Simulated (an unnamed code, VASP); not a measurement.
## One calculation of Ba, two programs

```
Ba
1.0
     6.78619    0.00000    0.00000
    -3.39309    5.87701    0.00000
     0.00000    0.00000    3.79211
Ba
2
Cartesian
  0.0000 3.9180 1.8961
  3.3931 1.9590 1.8961
```

Change from the starting cell: strain -0.030 along x and y, -0.030 along z, atoms carried along.

Alike in both runs: task single point; functional PBEsol; k mesh 9 × 9 × 12; occupations gaussian, width 0.15 eV; no spin polarisation.

|  | VASP | unnamed code |
| --- | --- | --- |
| version | VASP 6.6.1 | unnamed code |
| potentials or method | VASP PAW PBE potentials, release 64 (Ba_sv) | scalar-relativistic, plane waves, PAW |
| plane-wave cutoff (eV) | 520 | 420 |
| valence electrons in the cell | 20 | 20 |

|  | VASP | unnamed code | unnamed code less VASP |
| --- | --- | --- | --- |
| gap on the k mesh at the Fermi level (eV) | none | none | - |
| pressure (GPa) | 0.0 | -0.1 | -0.10 |
| traceless stress, the component that is largest in VASP (GPa) | -0.07 | -0.11 | -0.037 |

VASP's potentials were made for PBE, not for PBEsol. A gap of «none» marks a metal or a gap that the smearing closes. With one functional, cell and mesh, what is left measures potentials, basis and numerics.

Spin-orbit coupling is off throughout.
